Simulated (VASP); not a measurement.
Here is a VASP 6.6.1 calculation.

INCAR

```
  ALGO = Normal
  EDIFF = 1E-6
  ENCUT = 520
  GGA = PE
  ISIF = 2
  ISMEAR = 0
  LASPH = T
  LCHARG = T
  LELF = T
  LREAL = F
  LVHAR = T
  LWAVE = F
  NBANDS = 36
  NELM = 60
  PREC = Accurate
  SIGMA = 0.1
```

File KPOINTS:

```
k-points
0
Gamma
  3 3 2
```

Contents of POSCAR:

```
AlB2N3
1.0
    0.0004048550      4.6834631652      0.0759997545
    4.0362318394     -2.3418119892     -0.0846530793
    0.0759828516     -0.1079042038     -6.9090240859
Al B N
2 4 6
Direct
    0.1954069245      0.0057401542      0.8562871919
    0.8045963260     -0.0057403950      0.1437253396
    0.5060112954      0.6681259441      0.7888737204
    0.8463353083      0.3487517839      0.7888547124
    0.1536668940      0.6512524970      0.2111536682
    0.4939818721      0.3318691299      0.2111301781
    0.4411437213      0.6107646489      0.2226166787
    0.2063710427     -0.0063818454      0.1571165362
    0.8214812924      0.3713747468      0.2231694718
    0.1785160753      0.6286253493      0.7768272176
    0.7936299127      0.0063753807      0.8428777091
    0.5588593352      0.3892426059      0.7773675759
```

Potentials or basis: VASP PAW PBE potentials, release 64 (Al, B, N).

The run is started by

```bash
$ cat potpaw_PBE.64/Al/POTCAR potpaw_PBE.64/B/POTCAR potpaw_PBE.64/N/POTCAR > POTCAR
$ mpirun -np 1 vasp_std > vasp.out
```

**Question.** Predict the pressure.

**Answer.** -0.1 GPa.

**Question.** Estimate the band gap on the k mesh.

**Answer.** 3.73 eV.

Stress tensor (GPa, compression positive):
```
-0.03  0.00  0.00
 0.00 -0.13  0.09
 0.00  0.09 -0.03
```

Caveat: the k points lie up to 0.52 Å⁻¹ apart. A k mesh can miss the band edges.

The PBE single point behind this (12 atoms in its input) took 30 s on one MPI rank of Intel Xeon 6975P-C (Granite Rapids). The host was shared with other jobs, which can slow a run.
